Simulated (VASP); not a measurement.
Wanted: the native input for a VASP 6.6.1 run.

| Item | Value |
| --- | --- |
| Task | single point |
| Functional | PBEsol |
| Potentials or basis | VASP PAW PBE potentials, release 64 (Pb_d) |
| Cutoff | 500 eV |
| k mesh | 7 × 7 × 4 |
| Occupations | methfessel-paxton, width 0.1 eV |
| Spin | no spin polarisation |
| Dipole correction | no |
| Further INCAR settings | ALGO = Normal; EDIFF = 1e-06; NBANDS = 21 |

The structure of Pb lies in POSCAR:

```
Pb
1.0
    3.5150441022      0.0000000000      0.0000000000
   -1.7575220511      3.0441174880      0.0000000000
    0.0000000000      0.0000000000      5.5572511040
Pb
2
Direct
    0.3333333333      0.6666666667      0.2500000000
    0.6666666667      0.3333333333      0.7500000000
```

This isn't the form of Pb at room conditions, which is fcc.

These files were run (other wordings do the same):

INCAR

```
SYSTEM = Pb
ALGO     = Normal         ! electronic algorithm
EDIFF    = 1E-6           ! SCF threshold, eV
ENCUT    = 500            ! plane-wave cutoff, eV
GGA      = PS             ! functional
GGA_COMPAT= .FALSE.      
ISIF     = 2              ! what is computed and relaxed
ISMEAR   = 1              ! smearing method
LASPH    = .TRUE.         ! aspherical terms in the spheres
LCHARG   = .TRUE.         ! write CHGCAR
LELF     = .TRUE.         ! ELF
LREAL    = .FALSE.        ! projectors in reciprocal space
LVHAR    = .TRUE.       
LWAVE    = .FALSE.        ! write WAVECAR
NBANDS   = 21             ! bands
NELM     = 120            ! most SCF steps
PREC     = Accurate       ! precision mode
SIGMA    = 0.1            ! smearing width, eV
```

KPOINTS

```
k-points
0
G
  7 7 4
  0 0 0
```

Potentials or basis: VASP PAW PBE potentials, release 64 (Pb_d).

Run with:

```console
$ cat potpaw_PBE.64/Pb_d/POTCAR > POTCAR
$ mpirun -np 1 vasp_std > vasp.out
```

Results of the run:

- Pressure: -0.1 GPa
- Band gap on the k mesh: zero (bands 14 and 15 overlap by 6.30 eV)

Caveat: the PAW data sets were made with another functional, which shifts forces and pressure a little; spin-orbit coupling is left out, which moves the levels of the heavy elements.

Wall time 15 s on 1 thread of Intel Xeon 8481C, on a shared host, peak memory 0.18 GiB.
